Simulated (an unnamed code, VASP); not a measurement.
## CeP2Pd2: VASP beside the unnamed code

```xyz
5
Lattice="-1.9910 1.9910 4.9777 1.9910 -1.9910 4.9777 1.9910 1.9910 -4.9777" Properties=species:S:1:pos:R:3 pbc="T T T"
Ce    0.0000    0.0000    0.0000
P     0.0000    0.0000    3.8830
P     0.0000    0.0000    6.0723
Pd    0.0000    1.9910    2.4888
Pd    1.9910    0.0000    2.4888
```

Alike in both runs: task relaxation of cell and atoms; functional PBEsol; dispersion D3(BJ); k mesh 12 × 12 × 12; occupations gaussian, width 0.1 eV; no spin polarisation.

|  | VASP | unnamed code |
| --- | --- | --- |
| version | VASP 6.6.1 | unnamed code |
| potentials or method | VASP PAW PBE potentials, release 64 (Ce, P, Pd) | scalar-relativistic, plane waves, PAW |
| plane-wave cutoff (eV) | 600 | 420 |
| valence electrons in the cell | 42 | 58 |

```tsv
	VASP	unnamed code	unnamed code less VASP
gap on the k mesh at the Fermi level, each at its own relaxed structure (eV)	none	none	-
relaxed volume (Å³/atom)	15.79	15.79	-0.003
relaxed length of the cell vector where the two differ most in proportion (Å)	5.718	5.717	-0.0012
```

VASP's potentials were made for PBE, not for PBEsol. A gap of «none» marks a metal or a gap that the smearing closes. VASP's potentials hold 42 valence electrons a cell and the unnamed code's 58, so a difference there can come from the potentials and not from the codes.

Neither program's run includes spin-orbit coupling.

Run times:

|  | VASP | unnamed code |
| --- | --- | --- |
| wall time | not given | 235 s |
| run on | 1 core | 1 thread |
| processor | Intel Xeon Platinum 8488C (Sapphire Rapids) | Intel Xeon at 2.5 GHz (Skylake/Cascade Lake) |
| launch command | `mpirun -np 1 vasp_std > vasp.out` | `dft run input.yaml --threads 1 --pin off --max-ram 3072MiB --backend cpu --events-out ev --progress --plain --runs-dir out` |

Each run was timed once on a host shared with other jobs, which can slow it. The unnamed code's time covers its whole relaxation, of 5 steps. The unnamed code was a development build.
